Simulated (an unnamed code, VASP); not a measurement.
# Te: VASP beside the unnamed code

The input INCAR:

```
PREC = Accurate ; ENCUT = 520
EDIFF = 1E-6 ; ISMEAR = -1
SIGMA = 0.1 ; LREAL = F
LASPH = T ; NELM = 60
ALGO = Normal ; ISIF = 2
LWAVE = F ; LCHARG = F
GGA = PS ; NBANDS = 13
```

Contents of KPOINTS:

```
regular mesh
0
Gamma
  10 10 10
```

POSCAR

```
Te
1.0
    0.0000000000      3.3816221436      3.3816221436
    3.3816221436      0.0000000000      3.3816221436
    3.3816221436      3.3816221436      0.0000000000
Te
2
Direct
   -0.1250000000     -0.1250000000     -0.1250000000
    0.1250000000      0.1250000000      0.1250000000
```

Input for the unnamed code:

```yaml
crystal:
  lattice:
    - [0.0, 3.3816221436, 3.3816221436]
    - [3.3816221436, 0.0, 3.3816221436]
    - [3.3816221436, 3.3816221436, 0.0]
  atoms:
    - { symbol: Te, position: [-0.125, -0.125, -0.125] }
    - { symbol: Te, position: [0.125, 0.125, 0.125] }
kpoints:
  mp_grid: { grid: [10, 10, 10] }
scf:
  occupations: { method: fermi_dirac, width: 0.1 }
hamiltonian:
  xc: pbesol
  pseudopotentials: { kind: all_electron, lapw: { basis_error: 0.001 } }
output:
  forces: true
  stress: true
  eigenvalues: true
  populations: true
```

Change from the starting cell: volume scaled by 0.88, LAPW.

Alike in both runs: task single point; functional PBEsol; k mesh 10 × 10 × 10; occupations fermi-dirac, width 0.1 eV; no spin polarisation.

```csv
,VASP,unnamed code
version,VASP 6.6.1,unnamed code
potentials or method,"VASP PAW PBE potentials, release 64 (Te), cutoff 520 eV","all-electron LAPW, scalar-relativistic"
```

|  | VASP | unnamed code | unnamed code less VASP |
| --- | --- | --- | --- |
| pressure (GPa) | 5.2 | 5.2 | -0.07 |

VASP's potentials were made for PBE, not for PBEsol. The unnamed code ran all-electron here, and VASP with PAW potentials.

Spin-orbit coupling is off throughout.

Run times:

- unnamed code: 18 s of wall time on 1 thread of an Arm Neoverse V1, started by `dft run input.yaml --threads 1 --pin off --max-ram 2048MiB --backend cpu --events-out ev --progress --plain --runs-dir out`.

Each time is that of a single run on a host shared with other jobs, which can slow it. A run may also have computed things that aren't shown. The unnamed code was a development build.
